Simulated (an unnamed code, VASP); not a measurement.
**One calculation of GaAs, two programs**

INCAR

```
SYSTEM = GaAs
ALGO = Normal
EDIFF = 1E-6
ENCUT = 520
GGA = PE
ISIF = 2
ISMEAR = 0
LASPH = .TRUE.
LCHARG = .TRUE.
LELF = .TRUE.
LREAL = .FALSE.
LVHAR = .TRUE.
LWAVE = .FALSE.
NBANDS = 16
NELM = 80
PREC = Accurate
SIGMA = 0.15
```

Contents of KPOINTS:

```
k-points
0
G
  22 12 22
  0 0 0
```

File POSCAR:

```
GaAs
1.0
    2.6990449059      0.0000000000      0.0000000000
    0.0000000000      5.4493498115      0.0000000000
    0.0000000000      0.0000000000      2.7443774879
Ga As
1 1
Direct
    0.0000000000      0.5000000000      0.8247705927
    0.0000000000      0.0000000000      0.8252294073
```

Input for the unnamed code:

```yaml
crystal:
  lattice:
    - [2.6990449059, 0.0, 0.0]
    - [0.0, 5.4493498115, 0.0]
    - [0.0, 0.0, 2.7443774879]
  atoms:
    - { symbol: Ga, position: [0.0, 0.5, 0.8247705927] }
    - { symbol: As, position: [0.0, 0.0, 0.8252294073] }
basis:
  ecutwfc: 420
kpoints:
  mp_grid: { grid: [22, 12, 22] }
hamiltonian:
  xc: pbe
scf:
  occupations: { method: gaussian, width: 0.15 }
output:
  forces: true
  stress: true
  eigenvalues: true
```

Alike in both runs: task single point; functional PBE; k mesh 22 × 12 × 22; occupations gaussian, width 0.15 eV; no spin polarisation.

|  | VASP | unnamed code |
| --- | --- | --- |
| version | VASP 6.6.1 | unnamed code |
| potentials or method | VASP PAW PBE potentials, release 64 (Ga_d, As), cutoff 520 eV | scalar-relativistic, plane waves, PAW |
| valence electrons in the cell | 18 | 28 |

The unnamed code gave:

- gap on the k mesh at the Fermi level (eV): none
- pressure (GPa): 0.0
- traceless stress, the component that is largest in VASP (GPa): -1.36

Problem. Estimate VASP's values.

Solution. gap on the k mesh at the Fermi level (eV): none; pressure (GPa): 0.1; traceless stress, the component that is largest in VASP (GPa): -1.37.

A gap of «none» marks a metal or a gap that the smearing closes. The functional is the same, so the differences come from potentials, cutoffs and numerics. VASP's potentials hold 18 valence electrons a cell and the unnamed code's 28, so a difference there can come from the potentials and not from the codes.

How long it took:

|  | unnamed code | VASP |
| --- | --- | --- |
| wall time | 20 s | not given |
| run on | 1 thread | 1 core |
| processor | AMD EPYC 9R45 (Zen 5) | Intel Xeon 6975P-C (Granite Rapids) |
| launch command | `dft run input.yaml --threads 1 --pin off --max-ram 2560MiB --backend cpu --events-out ev --progress --plain --runs-dir out` | `mpirun -np 1 vasp_std > vasp.out` |

Each time is that of a single run on a host shared with other jobs, which can slow it. A run may also have computed things that aren't shown. The unnamed code was a development build.
